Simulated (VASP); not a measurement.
# MgSb2I2 (an interface model) in VASP: single point with PBE+D3(BJ)

Aim: the single point of MgSb2I2 (an interface model) with PBE+D3(BJ).

All numbers are computed with VASP 6.6.1; they aren't measurements. Logs are shortened: lines on timing, memory, paths and dates and some standing lists are left out, and cuts for length are marked.

### Step 1. The cell of the first run

The cell holds layers of an interface, 5 atoms: a = 4.100 Å, b = 4.100 Å, c = 23.250 Å, α = 90.00°, β = 90.00°, γ = 120.00°.

### Step 2. Single point, PBE+D3(BJ)

INCAR reads:

```
PREC = Accurate
ENCUT = 520
EDIFF = 1E-6
ISMEAR = 0
SIGMA = 0.04
LREAL = False
LASPH = True
NELM = 120
ALGO = Normal
ISIF = 2
LWAVE = False
LCHARG = False
LDIPOL = True
IDIPOL = 3
DIPOL = 0.5 0.5 0.494
GGA = PE
IVDW = 12
NBANDS = 21
GGA_COMPAT = False
NELMDL = -8
```

KPOINTS reads:

```
Automatic mesh
0
Gamma
  12 12 1
```

POSCAR reads:

```
MgSb2I2
1.0
    4.0999468002      0.0000000000      0.0000000000
   -2.0499734001      3.5506580831      0.0000000000
    0.0000000000      0.0000000000     23.2500000000
I Mg Sb
2 1 2
Direct
    0.3333333333      0.6666666667      0.3199003830
    0.6666666667      0.3333333333      0.4652879927
    0.0000000000      0.0000000000      0.3926281778
    0.0000000000      0.0000000000      0.6114242808
    0.3333333333      0.6666666667      0.6817269076
```

Potentials or basis: VASP PAW PBE potentials, release 64 (I, Mg, Sb).

The run is started by

```sh
$ cat potpaw_PBE.64/I/POTCAR potpaw_PBE.64/Mg/POTCAR potpaw_PBE.64/Sb/POTCAR > POTCAR
$ mpirun -np 1 vasp_std > vasp.out
```

OUTCAR:

```text
PREC = Accurate
   ENCUT = 520
   EDIFF = 1E-6
   ISMEAR = 0
   LREAL = False
   LASPH = True
   NELM = 120
   ISIF = 2
   GGA = PE
   IVDW = 12
   NELMDL = -8
 IVDW          = 12

 ion  position               nearest neighbor table
   1  0.333  0.667  0.320-   3 2.91   3 2.91   3 2.91
   2  0.667  0.333  0.465-   3 2.91   3 2.91   3 2.91
   3  0.000  0.000  0.393-   2 2.91   2 2.91   2 2.91   1 2.91   1 2.91   1 2.91
   4  0.000  0.000  0.611-   5 2.88   5 2.88   5 2.88
   5  0.333  0.667  0.682-   4 2.88   4 2.88   4 2.88

  LATTYP: Found a hexagonal cell.
 ALAT       =     4.0999468002
 C/A-ratio  =     5.6708052892

  Lattice vectors:

 A1 = (   4.0999468002,   0.0000000000,   0.0000000000)
 A2 = (  -2.0499734001,   3.5506580831,   0.0000000000)
 A3 = (   0.0000000000,   0.0000000000,  23.2500000000)

Analysis of symmetry for initial positions (statically):
=====================================================================
 Subroutine PRICEL returns:
 Original cell was already a primitive cell.

 Routine SETGRP: Setting up the symmetry group for a
 hexagonal supercell.

 Subroutine GETGRP returns: Found  6 space group operations
 (whereof  6 operations were pure point group operations)
 out of a pool of 24 trial point group operations.

The static configuration has the point symmetry C_3v.

Analysis of symmetry for dynamics (positions and initial velocities):
=====================================================================
 Subroutine PRICEL returns:
 Original cell was already a primitive cell.

 Routine SETGRP: Setting up the symmetry group for a
 hexagonal supercell.

 Subroutine GETGRP returns: Found  6 space group operations
 (whereof  6 operations were pure point group operations)
 out of a pool of 24 trial point group operations.

The dynamic configuration has the point symmetry C_3v.

 Subroutine INISYM returns: Found  6 space group operations
 (whereof  6 operations are pure point group operations),
 and found     1 'primitive' translations

----------------------------------------------------------------------------------------

                                     Primitive cell

  volume of cell :     338.4621

  direct lattice vectors                    reciprocal lattice vectors
     4.099946800  0.000000000  0.000000000     0.243905604  0.140818966  0.000000000
    -2.049973400  3.550658083  0.000000000     0.000000000  0.281637932  0.000000000
     0.000000000  0.000000000 23.250000000     0.000000000  0.000000000  0.043010753

  length of vectors
     4.099946800  4.099946800 23.250000000     0.281637932  0.281637932  0.043010753

  position of ions in fractional coordinates (direct lattice)
     0.333333333  0.666666667  0.319900383
     0.666666667  0.333333333  0.465287993
     0.000000000  0.000000000  0.392628178
     0.000000000  0.000000000  0.611424281
     0.333333333  0.666666667  0.681726908

  ion indices of the primitive-cell ions
   primitive index   ion index
                 1           1
                 2           2
                 3           3
                 4           4
                 5           5

----------------------------------------------------------------------------------------

 KPOINTS: Automatic mesh

Automatic generation of k-mesh.
 Grid dimensions read from file:
 generate k-points for:   12   12    1

 Generating k-lattice:

  Cartesian coordinates                     Fractional coordinates (reciprocal lattice)
     0.020325467  0.011734914  0.000000000     0.083333333  0.000000000  0.000000000
     0.000000000  0.023469828  0.000000000     0.000000000  0.083333333  0.000000000
     0.000000000  0.000000000  0.043010753     0.000000000  0.000000000  1.000000000

  Length of vectors
     0.023469828  0.023469828  0.043010753

  Shift w.r.t. Gamma in fractional coordinates (k-lattice)
     0.000000000  0.000000000  0.000000000

 Subroutine IBZKPT returns following result:
 ===========================================

 Found     19 irreducible k-points:

 Following reciprocal coordinates:
            Coordinates               Weight
  0.000000  0.000000  0.000000      1.000000
  0.083333 -0.000000  0.000000      6.000000
  0.166667  0.000000  0.000000      6.000000
  0.250000  0.000000  0.000000      6.000000
  0.333333  0.000000  0.000000      6.000000
  0.416667  0.000000  0.000000      6.000000
[... 11 lines left out ...]
  0.333333  0.250000  0.000000     12.000000
  0.333333  0.333333  0.000000      2.000000
   k-points           NKPTS =     19   k-points in BZ     NKDIM =     19   number of bands    NBANDS=     21
   number of dos      NEDOS =    301   number of ions     NIONS =      5
   total plane-waves  NPLWV = 162000
   dimension x,y,z NGX =    30 NGY =   30 NGZ =  180
   dimension x,y,z NGXF=    60 NGYF=   60 NGZF=  360
   ions per type =               2   1   2
   NGX,Y,Z   is equivalent  to a cutoff of  12.16, 12.16, 12.87 a.u.
   NGXF,Y,Z  is equivalent  to a cutoff of  24.33, 24.33, 25.74 a.u.
 SYSTEM =  unknown system
   PREC   = accura    normal or accurate (medium, high low for compatibility)
   ISTART =      0    job   : 0-new  1-cont  2-samecut
   ICHARG =      2    charge: 1-file 2-atom 10-const
   ISPIN  =      1    spin polarized calculation?
   LNONCOLLINEAR =      F non collinear calculations
   LSORBIT =      F    spin-orbit coupling
   LASPH  =      T    aspherical Exc in radial PAW
   ENCUT  =  520.0 eV  38.22 Ry    6.18 a.u.   7.62  7.62 43.23*2*pi/ulx,y,z
   NELM   =    120;   NELMIN=  2; NELMDL= -8     # of ELM steps
   EDIFF  = 0.1E-05   stopping-criterion for ELM
   LREAL  =      F    real-space projection
   EDIFFG = 0.1E-04   stopping-criterion for IOM
   NSW    =      0    number of steps for IOM
   IBRION =     -1    ionic relax: 0-MD 1-quasi-New 2-CG
   NFREE  =      0    steps in history (QN), initial steepest desc. (CG)
   ISIF   =      2    stress and relaxation
   ISYM   =      2    0-nonsym 1-usesym 2-fastsym
   POTIM  = 0.5000    time-step for ionic-motion
   TEBEG  =    0.0;   TEEND  =   0.0 temperature during run
   PSTRESS=    0.0 pullay stress
   NELECT =      26.0000    total number of electrons
   NUPDOWN=      -1.0000    fix difference up-down
   EMIN   =  10.00;   EMAX   =-10.00  energy-range for DOS
   EFERMI =   0.00;   METHOD = LEGACY
   ISMEAR =     0;   SIGMA  =   0.04  broadening in eV -4-tet -1-fermi 0-gaus
   EFERMI_NEDOS =   21; number of points for ismear=-14 and -15
   IALGO  =     38    algorithm
   IMIX   =      4    mixing-type and parameters
     AMIX     =   0.40;   BMIX     =  1.00
     AMIX_MAG =   1.60;   BMIX_MAG =  1.00
  volume/ion in A,a.u.               =      67.69       456.81
  Fermi-wavevector in a.u.,A,eV,Ry     =   0.695925  1.315108  6.589464  0.484312
  Thomas-Fermi vector in A             =   1.778833
   LORBIT       =      0    0 simple, 1 ext, 2 COOP (PROOUT), +10 PAW based schemes
   GGA     = PE    functional components
   LHFCALC =     F    Hartree Fock is set to
   AEXX    =    0.0000 exact exchange contribution
   IVDW    =    12    specifies the selected vdW correction
   LEPSILON=     F    determine dielectric tensor
   LRPA    =     F    only Hartree local field effects (RPA)
 non-spin polarized calculation
 Gauss-broadening in eV      SIGMA  =   0.04
  energy-cutoff  :      520.00
  volume of cell :      338.46
 maximum number of plane-waves:      9201
   NGX = 15   NGY = 15   NGZ = 87

 dipolmoment           0.000000      0.000000     -0.000029 electrons x Angstroem

 number of electron      26.0000000 magnetization

 dipolmoment           0.000000      0.000000      0.022226 electrons x Angstroem

 Free energy of the ion-electron system (eV)
  ---------------------------------------------------
  ext. energy  EPLUGINS =         0.00000000
  ---------------------------------------------------
  free energy    TOTEN  =       -15.77088666 eV

  energy without entropy =      -15.77088666  energy(sigma->0) =      -15.77088666

 E-fermi :   0.1144     XC(G=0):  -4.7698

 val. band max:       -0.0777884400   @ k =   0.0000   0.0000   0.0000
 cond. band min:       1.2689859386   @ k =   0.3333   0.0000   0.0000
 fundamental gap:      1.3467743786
 Fermi energy:         0.1144024817

 k-point     1 :       0.0000    0.0000    0.0000
  band No.  band energies     occupation
      1     -13.8065      2.00000
      2     -13.2838      2.00000
      3     -11.4226      2.00000
      4      -6.4554      2.00000
      5      -4.9352      2.00000
      6      -2.7005      2.00000
[... 13 lines left out ...]
     20       4.3964      0.00000
     21       4.9884      0.00000

 k-point     2 :       0.0833   -0.0000    0.0000
  band No.  band energies     occupation
      1     -13.7689      2.00000
      2     -13.2588      2.00000
      3     -11.3481      2.00000
      4      -6.4452      2.00000
      5      -4.9054      2.00000
      6      -2.7405      2.00000
[... 13 lines left out ...]
     20       4.4324      0.00000
     21       4.8624      0.00000

 k-point     3 :       0.1667    0.0000    0.0000
  band No.  band energies     occupation
      1     -13.6617      2.00000
      2     -13.1901      2.00000
      3     -11.1269      2.00000
      4      -6.4503      2.00000
      5      -4.8359      2.00000
      6      -3.1967      2.00000
[... 13 lines left out ...]
     20       4.6365      0.00000
     21       4.9430      0.00000

 k-point     4 :       0.2500    0.0000    0.0000
  band No.  band energies     occupation
      1     -13.5024      2.00000
      2     -13.0960      2.00000
      3     -10.7677      2.00000
      4      -6.5861      2.00000
      5      -4.8056      2.00000
      6      -3.9134      2.00000
[... 13 lines left out ...]
     20       4.9358      0.00000
     21       5.0136      0.00000

 k-point     5 :       0.3333    0.0000    0.0000
  band No.  band energies     occupation
      1     -13.3218      2.00000
      2     -13.0060      2.00000
      3     -10.2932      2.00000
      4      -6.9823      2.00000
      5      -4.9903      2.00000
      6      -4.4390      2.00000
[... 13 lines left out ...]
     20       5.0079      0.00000
     21       5.3697      0.00000

 k-point     6 :       0.4167    0.0000    0.0000
  band No.  band energies     occupation
      1     -13.1650      2.00000
      2     -12.9523      2.00000
      3      -9.7739      2.00000
      4      -7.5513      2.00000
      5      -5.3113      2.00000
      6      -4.7371      2.00000
[... 13 lines left out ...]
     20       4.9159      0.00000
     21       5.3484      0.00000

 k-point     7 :       0.5000    0.0000    0.0000
  band No.  band energies     occupation
      1     -13.0954      2.00000
      2     -12.9417      2.00000
      3      -9.4803      2.00000
      4      -7.8822      2.00000
      5      -5.4473      2.00000
      6      -4.8475      2.00000
[... 13 lines left out ...]
     20       4.8353      0.00000
     21       5.2401      0.00000
[... 171 lines left out ...]
      1     -13.1104      2.00000
      2     -12.9306      2.00000
      3      -9.5637      2.00000
      4      -7.6709      2.00000
      5      -5.1878      2.00000
      6      -4.6105      2.00000
[... 13 lines left out ...]
     20       4.8577      0.00000
     21       5.3321      0.00000

 k-point    16 :       0.4167    0.1667    0.0000
  band No.  band energies     occupation
      1     -13.0459      2.00000
      2     -12.9250      2.00000
      3      -9.2496      2.00000
      4      -8.0065      2.00000
      5      -5.2893      2.00000
      6      -4.6813      2.00000
[... 13 lines left out ...]
     20       4.8043      0.00000
     21       5.2052      0.00000

 k-point    17 :       0.2500    0.2500    0.0000
  band No.  band energies     occupation
      1     -13.1149      2.00000
      2     -12.9273      2.00000
      3      -9.5885      2.00000
      4      -7.6000      2.00000
      5      -5.0633      2.00000
      6      -4.4881      2.00000
[... 13 lines left out ...]
     20       5.6482      0.00000
     21       5.7271      0.00000

 k-point    18 :       0.3333    0.2500    0.0000
  band No.  band energies     occupation
      1     -13.0156      2.00000
      2     -12.9167      2.00000
      3      -9.0837      2.00000
      4      -8.1037      2.00000
      5      -5.1208      2.00000
      6      -4.5022      2.00000
[... 13 lines left out ...]
     20       5.5380      0.00000
     21       5.9207      0.00000

 k-point    19 :       0.3333    0.3333    0.0000
  band No.  band energies     occupation
      1     -12.9679      2.00000
      2     -12.9241      2.00000
      3      -8.5951      2.00000
      4      -8.5698      2.00000
      5      -5.0366      2.00000
      6      -4.3688      2.00000
[... 13 lines left out ...]
     20       6.2387      0.00000
     21       6.5587      0.00000

------------------------ aborting loop because EDIFF is reached ----------------------------------------

 vacuum level on the upper side and lower side of the slab       (xc-potential included)        -0.316        -0.570

 Edisp (eV)   -1.44364

 E8    (eV) :    -0.6761

  FORCE on cell =-STRESS in cart. coord.  units (eV):
  Direction    XX          YY          ZZ          XY          YZ          ZX
  --------------------------------------------------------------------------------------
  -------------------------------------------------------------------------------------
  Total       0.07570     0.07570     0.08776     0.00000     0.00000     0.00000
  in kB       0.35836     0.35836     0.41543     0.00000     0.00000     0.00000
  external pressure =        0.38 kB  Pullay stress =        0.00 kB

 VOLUME and BASIS-vectors are now :
 -----------------------------------------------------------------------------
  energy-cutoff  :      520.00
  volume of cell :      338.46
      direct lattice vectors                 reciprocal lattice vectors
     4.099946800  0.000000000  0.000000000     0.243905604  0.140818966  0.000000000
    -2.049973400  3.550658083  0.000000000     0.000000000  0.281637932  0.000000000
     0.000000000  0.000000000 23.250000000     0.000000000  0.000000000  0.043010753

 POSITION                                       TOTAL-FORCE (eV/Angst)
 -----------------------------------------------------------------------------------
     -0.00000      2.36711      7.43768         0.000000     -0.000000      0.009867
      2.04997      1.18355     10.81795         0.000000      0.000000     -0.009171
      0.00000      0.00000      9.12861        -0.000000     -0.000000     -0.001042
      0.00000      0.00000     14.21561        -0.000000     -0.000000     -0.085965
     -0.00000      2.36711     15.85015        -0.000000     -0.000000      0.086311
 -----------------------------------------------------------------------------------
    total drift:                                0.000000     -0.000000      0.000099

  FREE ENERGIE OF THE ION-ELECTRON SYSTEM (eV)
  ---------------------------------------------------
  free  energy   TOTEN  =       -17.2145271140 eV

  energy  without entropy=      -17.2145271140  energy(sigma->0) =      -17.21452711

 vacuum level on the upper side and lower side of the slab         4.364         4.103
```

Run time: 4.8 min. Hardware: 1 thread of Intel Xeon 8481C, shared host; peak memory 0.51 GiB.

Results:

- Free energy: -17.2145 eV
- Largest force: 0.086 eV/Å
- Band gap on the k mesh: 1.35 eV (least direct gap 1.63 eV)
- Dispersion energy per atom: -0.289 eV

Forces in eV/Å, atoms in the order of the input:
```
I    0.000  0.000  0.010
I    0.000  0.000 -0.009
Mg   0.000  0.000 -0.001
Sb   0.000  0.000 -0.086
Sb   0.000  0.000  0.086
```

Caveat: spin-orbit coupling is left out, which moves the levels of the heavy elements.
